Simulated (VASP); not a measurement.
Input of a VASP 6.6.1 run:

Contents of INCAR:

```
PREC = Accurate
ENCUT = 520
EDIFF = 1E-6
ISMEAR = 0
SIGMA = 0.005
LREAL = F
LASPH = T
NELM = 60
ALGO = Normal
ISIF = 2
LWAVE = F
LCHARG = T
GGA = PE
IVDW = 12
LELF = T
LVHAR = T
ISYM = 0
NBANDS = 11
```

KPOINTS

```
regular mesh
0
Gamma
  1 1 1
```

POSCAR

```
HF
1.0
   15.0000000000      0.0000000000      0.0000000000
    0.0000000000     15.5000000000      0.0000000000
    0.0000000000      0.0000000000     16.0000000000
F H
1 1
Direct
    0.4750269251      0.4989741939      0.4826943906
    0.5249730749      0.5010258061      0.5173056094
```

Potentials or basis: VASP PAW PBE potentials, release 64 (F, H).

Run with:

```sh
$ cat potpaw_PBE.64/F/POTCAR potpaw_PBE.64/H/POTCAR > POTCAR
$ mpirun -np 1 vasp_gam > vasp.out
```

Task: Predict the largest force.

Result: 0.315 eV/Å.

Task: Predict the dispersion energy per atom.

Result: -0.002 eV.

Task: Estimate the gap between the frontier levels.

Result: 8.55 eV.

Forces in eV/Å, atoms in the order of the input:
```
F   -0.252 -0.011 -0.187
H    0.252  0.011  0.187
```

The PBE+D3(BJ) single point behind this (2 atoms in its input) needed 3.1 min of wall time on one MPI rank of Intel Xeon Platinum 8488C (Sapphire Rapids). The host was shared with other jobs, which can slow a run.
